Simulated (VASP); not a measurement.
Wanted: the native input for a VASP 6.6.1 run.

| Item | Value |
| --- | --- |
| Task | relaxation of cell and atoms |
| Functional | PBEsol |
| Potentials or basis | VASP PAW PBE potentials, release 64 (Bi_d) |
| Cutoff | 500 eV |
| k mesh | 16 × 16 × 16 |
| Occupations | gaussian, width 0.1 eV |
| Spin | no spin polarisation |
| Dipole correction | no |
| Further INCAR settings | ALGO = Normal; EDIFF = 1e-07; IBRION = 2; EDIFFG = -0.002; NSW = 100; ISIF = 3 |

The structure of Bi lies in POSCAR:

```
Bi
1.0
   -1.9814305318      1.9814305318      1.9814305318
    1.9814305318     -1.9814305318      1.9814305318
    1.9814305318      1.9814305318     -1.9814305318
Bi
1
Direct
    0.0000000000      0.0000000000      0.0000000000
```

This isn't the form of Bi at room conditions, which is rhombohedral.

One way to write it, as run:

INCAR

```
SYSTEM = Bi
PREC = Accurate ; ENCUT = 500
EDIFF = 1E-7 ; ISMEAR = 0
SIGMA = 0.1 ; LREAL = .False.
LASPH = .True. ; NELM = 120
ALGO = Normal ; ISIF = 3
LWAVE = .False. ; LCHARG = .False.
GGA = PS ; IBRION = 2
NSW = 100 ; EDIFFG = -0.002
GGA_COMPAT = .False. ; NELMIN = 4
```

KPOINTS

```
Automatic mesh
0
Gamma
  16 16 16
  0 0 0
```

Potentials or basis: VASP PAW PBE potentials, release 64 (Bi_d).

Run with:

```console
$ cat potpaw_PBE.64/Bi_d/POTCAR > POTCAR
$ mpirun -np 1 vasp_std > vasp.out
```

Results of the run:

| Item | Value |
| --- | --- |
| Relaxed volume | 29.92 Å³/atom |
| Relaxed cell | a = 3.387 Å, b = 3.387 Å, c = 3.387 Å, α = 109.47°, β = 109.47°, γ = 109.47° |
| Space group after relaxing (to 0.1 Å) | Im-3m (No. 229) |
| Energy gained by relaxing | 8.1 meV/atom |
| Ionic steps | 15 |
| Pressure after relaxing | 0.0 GPa |
| Band gap on the k mesh | zero (an odd number of electrons rules out a gap without spin polarisation) |

Caveat: the PAW data sets were made with another functional, which shifts forces and pressure a little; spin-orbit coupling is left out, which moves the levels of the heavy elements.

It took 4.5 min on 1 thread of Intel Xeon 8481C, with other jobs on the host, peak memory 0.2 GiB.
